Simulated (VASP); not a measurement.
Input of a VASP 6.6.1 run:

The input POSCAR:

```
AgI
1.0
    9.0000000000      0.0000000000      0.0000000000
    0.0000000000      9.0000000000      0.0000000000
    0.0000000000      0.0000000000     12.0000000000
Ag I
1 1
Direct
    0.5014444400      0.5023333300      0.3968074600
    0.5014444400      0.5023333300      0.6088592100
```

The input INCAR.step1:

```
SYSTEM = AgI
ISMEAR = 0
SIGMA = 0.03
LWAVE = .TRUE.
LCHARG = .TRUE.
ISIF = 0
NELM = 100
ALGO = Normal
PREC = Accurate
LASPH = .TRUE.
LREAL = .FALSE.
EDIFF = 1E-5
GGA_COMPAT = .FALSE.
ENCUT = 500
EFERMI = MIDGAP
NELMDL = -8
GGA = PE
```

The input INCAR.step2:

```
SYSTEM = AgI
METAGGA = SCAN
ISMEAR = 0
SIGMA = 0.03
LWAVE = .FALSE.
LCHARG = .FALSE.
ISIF = 0
NELM = 100
ALGO = All
PREC = Accurate
LASPH = .TRUE.
LREAL = .FALSE.
EDIFF = 1E-6
GGA_COMPAT = .FALSE.
ENCUT = 500
EFERMI = MIDGAP
NELMDL = -8
LMIXTAU = .TRUE.
ISTART = 1
ISEARCH = 1
```

File KPOINTS:

```
k-points
0
Gamma
  1 1 1
```

Potentials or basis: VASP PAW PBE potentials, release 64 (Ag, I).

Launch:

```bash
$ cat potpaw_PBE.64/Ag/POTCAR potpaw_PBE.64/I/POTCAR > POTCAR
$ cp INCAR.step1 INCAR
$ mpirun -np 1 vasp_gam > vasp.out
$ cp INCAR.step2 INCAR
$ mpirun -np 1 vasp_gam > vasp.out
```

(1) Predict the largest force.

(2) What does it give for the gap between the frontier levels?

## Answers

(1) 0.199 eV/Å.

(2) 2.35 eV.

Caveat: the PAW data sets were made with another functional, which shifts forces and pressure a little; spin-orbit coupling is left out, which moves the levels of the heavy elements.

The SCAN single point behind this (2 atoms in its input) took 4.3 min (wall time) on one MPI rank of AMD EPYC 9R45 (Zen 5). The host was shared with other jobs.
